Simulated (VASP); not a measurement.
# HfTi2V13 (P1) in VASP: single point with PBEsol

Aim: the single point of HfTi2V13 with PBEsol.

All numbers are computed with VASP 6.6.1; they aren't measurements. Logs are shortened: lines on timing, memory, paths and dates and some standing lists are left out, and cuts for length are marked.

## (1) The cell of the first run

The typed cell holds 16 atoms: a = 6.677 Å, b = 6.802 Å, c = 6.675 Å, α = 101.79°, β = 101.49°, γ = 125.55°.

## (2) Single point, PBEsol

The input, INCAR:

```
SYSTEM = HfTi2V13
PREC = Accurate ; ENCUT = 520
EDIFF = 1E-6 ; ISMEAR = 0
SIGMA = 0.1 ; LREAL = Auto
LASPH = .TRUE. ; NELM = 100
ALGO = Fast ; ISIF = 2
LWAVE = .FALSE. ; LCHARG = .FALSE.
GGA = PS ; NBANDS = 116
KPAR = 4
```

The input, KPOINTS:

```
Automatic mesh
0
G
  7 7 6
  0 0 0
```

The input, POSCAR:

```
HfTi2V13
1.0
   -4.1923770000      3.0257540000     -4.2253410000
    4.3087260000      3.1407970000      4.2240360000
    4.1920860000     -3.0244480000     -4.2237450000
Ti V Hf
2 13 1
Direct
    0.2382768617      0.2317406675      0.4941718844
    0.7620593979      0.2682948054      0.0071573332
    0.2348774243      0.9840734900      0.7520278869
    0.0000026182      0.2499027245      0.7505666294
    0.5077989203      0.0180782926      0.4966629310
    0.7653789229      0.5159074959      0.7492136975
    0.9780999465      0.4819623365      0.4902872607
    0.7328005151      0.9840857428      0.2501783834
    0.5000550000      0.2499952984      0.2505721765
    0.7690582078      0.7621981867      0.4938423131
    0.0222179046      0.0180928492      0.0110191946
    0.2674722337      0.5159607741      0.2511368480
    0.0001805904      0.7500398427      0.2506289324
    0.4923965358      0.4818640472      0.0046149628
    0.2310635982      0.7377653820      0.0072601811
    0.5002046824      0.7500254342      0.7506891090
```

Potentials or basis: VASP PAW PBE potentials, release 64 (Ti_sv, V_sv, Hf_pv).

Command:

```sh
> cat potpaw_PBE.64/Ti_sv/POTCAR potpaw_PBE.64/V_sv/POTCAR potpaw_PBE.64/Hf_pv/POTCAR > POTCAR
> mpirun -np 4 vasp_std > vasp.out
```

OUTCAR:

```text
SYSTEM = HfTi2V13
   PREC = Accurate
   ENCUT = 520
   EDIFF = 1E-6
   ISMEAR = 0
   LREAL = Auto
   LASPH = .TRUE.
   NELM = 100
   ISIF = 2
   GGA = PS

 ion  position               nearest neighbor table
   1  0.238  0.232  0.494-  13 2.58   9 2.58   4 2.59   3 2.64   8 2.64  12 2.72   6 2.72  16 2.76
                            10 2.89  11 2.90   5 2.90
   2  0.762  0.268  0.007-  13 2.58   9 2.58   4 2.59  12 2.64   6 2.64   8 2.72   3 2.72  16 2.76
                            15 2.89   7 2.90  14 2.90
   3  0.235  0.984  0.752-  11 2.50  10 2.50  15 2.62   1 2.64  14 2.65   5 2.68   7 2.69   2 2.72
                             6 2.88  16 2.99
   4  0.000  0.250  0.751-   2 2.59   1 2.59   7 2.61  11 2.61   5 2.61  14 2.61  10 2.64  15 2.65
                            16 3.08  16 3.08
   5  0.508  0.018  0.497-   8 2.50   9 2.51   4 2.61  13 2.62   6 2.65   3 2.68  12 2.69  16 2.72
                             1 2.90   7 2.90
   6  0.765  0.516  0.749-   7 2.50  15 2.50  10 2.62   2 2.64   5 2.65  14 2.68  11 2.69   1 2.72
                             3 2.88  16 2.99
   7  0.978  0.482  0.490-   6 2.50   9 2.51   4 2.61  13 2.62   8 2.65  12 2.68   3 2.69  16 2.72
                             2 2.90   5 2.90
   8  0.733  0.984  0.250-   5 2.50  10 2.50  15 2.62   1 2.64   7 2.65  11 2.68  14 2.69   2 2.72
                            12 2.88  16 2.99
   9  0.500  0.250  0.251-  14 2.51  11 2.51   5 2.51   7 2.51   1 2.58   2 2.58  10 2.69  15 2.69

  10  0.769  0.762  0.494-  13 2.47   8 2.50   3 2.50   6 2.62  12 2.62   4 2.64   9 2.69  16 2.70
                             1 2.89
  11  0.022  0.018  0.011-   3 2.50   9 2.51   4 2.61  13 2.62  12 2.65   8 2.68   6 2.69  16 2.72
                             1 2.90  14 2.90
  12  0.267  0.516  0.251-  14 2.50  15 2.50  10 2.62   2 2.64  11 2.65   7 2.68   5 2.69   1 2.72
                             8 2.88  16 2.99
  13  0.000  0.750  0.251-  15 2.47  10 2.47   1 2.58   2 2.58  11 2.62   7 2.62   5 2.62  14 2.62

  14  0.492  0.482  0.005-  12 2.50   9 2.51   4 2.61  13 2.62   3 2.65   6 2.68   8 2.69  16 2.72
                             2 2.90  11 2.90
  15  0.231  0.738  0.007-  13 2.47  12 2.50   6 2.50   3 2.62   8 2.62   4 2.65   9 2.69  16 2.70
                             2 2.89
  16  0.500  0.750  0.751-  15 2.70  10 2.70  14 2.72   5 2.72  11 2.72   7 2.72   2 2.76   1 2.76
                             6 2.99   3 2.99   8 2.99  12 2.99   4 3.08   4 3.08

  LATTYP: Found a triclinic cell.
 ALAT       =     6.1676486629
 B/A-ratio  =     2.4245905781
 C/A-ratio  =     1.0823240634
 COS(alpha) =     0.0063381225
 COS(beta)  =     0.4410128603
 COS(gamma) =     0.8250880357

  Lattice vectors:

 A1 = (   0.1163490000,   6.1665510000,  -0.0013050000)
 A2 = (   0.2324070000,  12.3344080000,  -8.4516960000)
 A3 = (  -4.1920860000,   3.0244480000,   4.2237450000)

Analysis of symmetry for initial positions (statically):
=====================================================================
 Subroutine PRICEL returns:
 Original cell was already a primitive cell.

 Routine SETGRP: Setting up the symmetry group for a
 triclinic supercell.

 Subroutine GETGRP returns: Found  1 space group operations
 (whereof  1 operations were pure point group operations)
 out of a pool of  2 trial point group operations.

The static configuration has the point symmetry C_1 .

Analysis of symmetry for dynamics (positions and initial velocities):
=====================================================================
 Subroutine PRICEL returns:
 Original cell was already a primitive cell.

 Routine SETGRP: Setting up the symmetry group for a
 triclinic supercell.

 Subroutine GETGRP returns: Found  1 space group operations
 (whereof  1 operations were pure point group operations)
 out of a pool of  2 trial point group operations.

The dynamic configuration has the point symmetry C_1 .

 Subroutine INISYM returns: Found  1 space group operations
 (whereof  1 operations are pure point group operations),
 and found     1 'primitive' translations

----------------------------------------------------------------------------------------

                                     Primitive cell

  volume of cell :     221.3963

  direct lattice vectors                    reciprocal lattice vectors
    -4.192377000  3.025754000 -4.225341000    -0.002215703  0.162181967 -0.118330852
     4.308726000  3.140797000  4.224036000     0.115446109  0.159986999  0.000020754
     4.192086000 -3.024448000 -4.223745000     0.117670603 -0.002245229 -0.118360397

  length of vectors
     6.677178951  6.802367652  6.675394562     0.200773729  0.197290761  0.166914935

  position of ions in fractional coordinates (direct lattice)
     0.238276862  0.231740667  0.494171884
     0.762059398  0.268294805  0.007157333
     0.234877424  0.984073490  0.752027887
     0.000002618  0.249902724  0.750566629
     0.507798920  0.018078293  0.496662931
     0.765378923  0.515907496  0.749213697
[... 8 lines left out ...]
     0.231063598  0.737765382  0.007260181
     0.500204682  0.750025434  0.750689109

  ion indices of the primitive-cell ions
   primitive index   ion index
                 1           1
                 2           2
                 3           3
                 4           4
                 5           5
                 6           6
[... 8 lines left out ...]
                15          15
                16          16

----------------------------------------------------------------------------------------

 KPOINTS: Automatic mesh

Automatic generation of k-mesh.
 Grid dimensions read from file:
 generate k-points for:    7    7    6

 Generating k-lattice:

  Cartesian coordinates                     Fractional coordinates (reciprocal lattice)
    -0.000316529  0.023168852 -0.016904407     0.142857143  0.000000000 -0.000000000
     0.016492301  0.022855286  0.000002965    -0.000000000  0.142857143  0.000000000
     0.019611767 -0.000374205 -0.019726733     0.000000000  0.000000000  0.166666667

  Length of vectors
     0.028681961  0.028184394  0.027819156

  Shift w.r.t. Gamma in fractional coordinates (k-lattice)
     0.000000000  0.000000000  0.000000000

 Subroutine IBZKPT returns following result:
 ===========================================

 Found    148 irreducible k-points:

 Following reciprocal coordinates:
            Coordinates               Weight
  0.000000  0.000000  0.000000      1.000000
  0.142857 -0.000000  0.000000      2.000000
  0.285714 -0.000000  0.000000      2.000000
  0.428571  0.000000  0.000000      2.000000
 -0.000000  0.142857  0.000000      2.000000
  0.142857  0.142857 -0.000000      2.000000
[... 16 lines left out ...]
 -0.428571  0.428571  0.000000      2.000000
 -0.285714  0.428571 -0.000000      2.000000
 [... further k-points ...]
   k-points           NKPTS =    148   k-points in BZ     NKDIM =    148   number of bands    NBANDS=    116
   number of dos      NEDOS =    301   number of ions     NIONS =     16
   total plane-waves  NPLWV = 135000
   dimension x,y,z NGX =    50 NGY =   54 NGZ =   50
   dimension x,y,z NGXF=   100 NGYF=  108 NGZF=  100
   ions per type =               2  13   1
   NGX,Y,Z   is equivalent  to a cutoff of  12.45, 13.20, 12.45 a.u.
   NGXF,Y,Z  is equivalent  to a cutoff of  24.90, 26.39, 24.90 a.u.
 SYSTEM =  HfTi2V13
   PREC   = accura    normal or accurate (medium, high low for compatibility)
   ISTART =      0    job   : 0-new  1-cont  2-samecut
   ICHARG =      2    charge: 1-file 2-atom 10-const
   ISPIN  =      1    spin polarized calculation?
   LNONCOLLINEAR =      F non collinear calculations
   LSORBIT =      F    spin-orbit coupling
   LASPH  =      T    aspherical Exc in radial PAW
   ENCUT  =  520.0 eV  38.22 Ry    6.18 a.u.  12.42 12.65 12.41*2*pi/ulx,y,z
   NELM   =    100;   NELMIN=  2; NELMDL= -5     # of ELM steps
   EDIFF  = 0.1E-05   stopping-criterion for ELM
   LREAL  =      T    real-space projection
   EDIFFG = 0.1E-04   stopping-criterion for IOM
   NSW    =      0    number of steps for IOM
   IBRION =     -1    ionic relax: 0-MD 1-quasi-New 2-CG
   NFREE  =      0    steps in history (QN), initial steepest desc. (CG)
   ISIF   =      2    stress and relaxation
   ISYM   =      2    0-nonsym 1-usesym 2-fastsym
   POTIM  = 0.5000    time-step for ionic-motion
   TEBEG  =    0.0;   TEEND  =   0.0 temperature during run
   PSTRESS=    0.0 pullay stress
   NELECT =     203.0000    total number of electrons
   NUPDOWN=      -1.0000    fix difference up-down
   EMIN   =  10.00;   EMAX   =-10.00  energy-range for DOS
   EFERMI =   0.00;   METHOD = LEGACY
   ISMEAR =     0;   SIGMA  =   0.10  broadening in eV -4-tet -1-fermi 0-gaus
   EFERMI_NEDOS =   21; number of points for ismear=-14 and -15
   IALGO  =     68    algorithm
   IMIX   =      4    mixing-type and parameters
     AMIX     =   0.40;   BMIX     =  1.00
     AMIX_MAG =   1.60;   BMIX_MAG =  1.00
  volume/ion in A,a.u.               =      13.84        93.38
  Fermi-wavevector in a.u.,A,eV,Ry     =   1.590438  3.005492 34.415842  2.529493
  Thomas-Fermi vector in A             =   2.689133
   LORBIT       =      0    0 simple, 1 ext, 2 COOP (PROOUT), +10 PAW based schemes
   GGA     = PS    functional components
   LHFCALC =     F    Hartree Fock is set to
   AEXX    =    0.0000 exact exchange contribution
   IVDW    =     0    specifies the selected vdW correction
   LEPSILON=     F    determine dielectric tensor
   LRPA    =     F    only Hartree local field effects (RPA)
 non-spin polarized calculation
 RMM-DIIS sequential band-by-band and
 Gauss-broadening in eV      SIGMA  =   0.10
  energy-cutoff  :      520.00
  volume of cell :      221.40
 maximum number of plane-waves:      5997
 NGX is ok and might be reduce to    50
   NGX = 25   NGY = 25   NGZ = 25

 number of electron     203.0000012 magnetization

 Free energy of the ion-electron system (eV)
  ---------------------------------------------------
  ext. energy  EPLUGINS =         0.00000000
  ---------------------------------------------------
  free energy    TOTEN  =      -151.22674418 eV

  energy without entropy =     -151.08461795  energy(sigma->0) =     -151.15568107

 E-fermi :   9.4122     XC(G=0): -12.9472

 val. band max:        9.4120823662   @ k =   0.2857   0.1429   0.3333
 cond. band min:       9.4130553187   @ k =   0.2857   0.1429   0.1667
 fundamental gap:      0.0009729525
 Fermi energy:         9.4121506183

 k-point     1 :       0.0000    0.0000    0.0000
  band No.  band energies     occupation
      1     -54.0640      2.00000
      2     -53.9620      2.00000
      3     -53.9534      2.00000
      4     -53.9494      2.00000
      5     -53.9061      2.00000
      6     -53.9002      2.00000
[... 105 lines left out ...]
    112      10.6577      0.00000
    113      10.6955      0.00000

 k-point     2 :       0.1429   -0.0000    0.0000
  band No.  band energies     occupation
      1     -54.0592      2.00000
      2     -53.9666      2.00000
      3     -53.9561      2.00000
      4     -53.9510      2.00000
      5     -53.9112      2.00000
      6     -53.9045      2.00000
[... 2544 lines left out ...]
 k-point    24 :      -0.2857    0.4286   -0.0000
  band No.  band energies     occupation
      1     -54.0383      2.00000
      2     -54.0012      2.00000
      3     -53.9624      2.00000
      4     -53.9439      2.00000
      5     -53.9088      2.00000
      6     -53.9044      2.00000
[... 105 lines left out ...]
    112      10.7751      0.00000
    113      10.8677      0.00000

 [... further k-points ...]

 [bands above 113 left out]

------------------------ aborting loop because EDIFF is reached ----------------------------------------

  FORCE on cell =-STRESS in cart. coord.  units (eV):
  Direction    XX          YY          ZZ          XY          YZ          ZX
  --------------------------------------------------------------------------------------
  -------------------------------------------------------------------------------------
  Total        1.5792426     -0.7161890      0.9741498     -0.4048015      0.0354621     -0.0068241
  in kB       11.4284978     -5.1828417      7.0496256     -2.9294254      0.2566287     -0.0493837
  external PRESSURE =       4.4317606 kB  Pullay stress =       0.0000000 kB

 VOLUME and BASIS-vectors are now :
 -----------------------------------------------------------------------------
  energy-cutoff  :      520.00
  volume of cell :      221.40
      direct lattice vectors                 reciprocal lattice vectors
    -4.192377000  3.025754000 -4.225341000    -0.002215703  0.162181967 -0.118330852
     4.308726000  3.140797000  4.224036000     0.115446109  0.159986999  0.000020754
     4.192086000 -3.024448000 -4.223745000     0.117670603 -0.002245229 -0.118360397

 POSITION                                       TOTAL-FORCE (eV/Angst)
 -----------------------------------------------------------------------------------
      2.07117     -0.04578     -2.11518        -0.004009      0.029078      0.000014
     -2.00883      3.12682     -2.11690         0.001412     -0.029006      0.003037
      6.40797      1.52699     -0.01205        -0.028067     -0.037195     -0.019815
      4.22319     -1.48515     -2.11462         0.000914      0.001456     -0.000161
      0.03106      0.09112     -4.16704         0.025106     -0.018097      0.015436
      2.15492      1.67025     -4.21926         0.027214      0.035627      0.019077
[... 8 lines left out ...]
      2.24056      2.99435      2.10936         0.034763      0.040104     -0.001555
      4.28156      1.59875     -2.11612         0.000286     -0.000901      0.000051
 -----------------------------------------------------------------------------------
    total drift:                               -0.000538      0.000322      0.004157

  FREE ENERGIE OF THE ION-ELECTRON SYSTEM (eV)
  ---------------------------------------------------
  free  energy   TOTEN  =      -151.2267441849 eV

  energy  without entropy=     -151.0846179503  energy(sigma->0) =     -151.15568107
```

Run time: 79 min. Hardware: 4 MPI ranks of Intel Xeon Platinum 8259CL at 2.50GHz (Skylake/Cascade Lake), shared host; peak memory 2 GiB.

Results:

```
Free energy            : -151.2267 eV
Pressure               : 0.4 GPa
Largest force          : 0.054 eV/Å
Band gap on the k mesh : zero (an odd number of electrons rules out a gap without spin polarisation)
```

Forces on the atoms (eV/Å):
```
Ti  -0.004  0.029  0.000
Ti   0.001 -0.029  0.003
V   -0.028 -0.037 -0.020
V    0.001  0.001  0.000
V    0.025 -0.018  0.015
V    0.027  0.036  0.019
V   -0.022  0.016  0.021
V   -0.027 -0.038  0.020
V    0.000 -0.001  0.000
V   -0.033 -0.040  0.002
V    0.020 -0.016 -0.021
V    0.029  0.039 -0.022
V    0.000 -0.001  0.000
V   -0.025  0.020 -0.017
V    0.035  0.040 -0.002
Hf   0.000 -0.001  0.000
```

Levels at points of the mesh, in eV from the Fermi level:
| k point | band 98 | band 99 | band 100 | band 101 | band 102 | band 103 | band 104 | band 105 | band 106 | band 107 |
| --- | --- | --- | --- | --- | --- | --- | --- | --- | --- | --- |
| (0.00, 0.00, 0.00) | -0.44 | -0.42 | -0.40 | -0.31 | -0.12 | 0.37 | 0.38 | 0.70 | 0.72 | 0.75 |
| (0.00, 0.00, 0.50) | -0.23 | -0.19 | -0.08 | -0.02 | 0.03 | 0.16 | 0.18 | 0.27 | 0.36 | 0.44 |

Caveat: the PAW data sets were made with another functional, which shifts forces and pressure a little; spin-orbit coupling is left out, which moves the levels of the heavy elements.
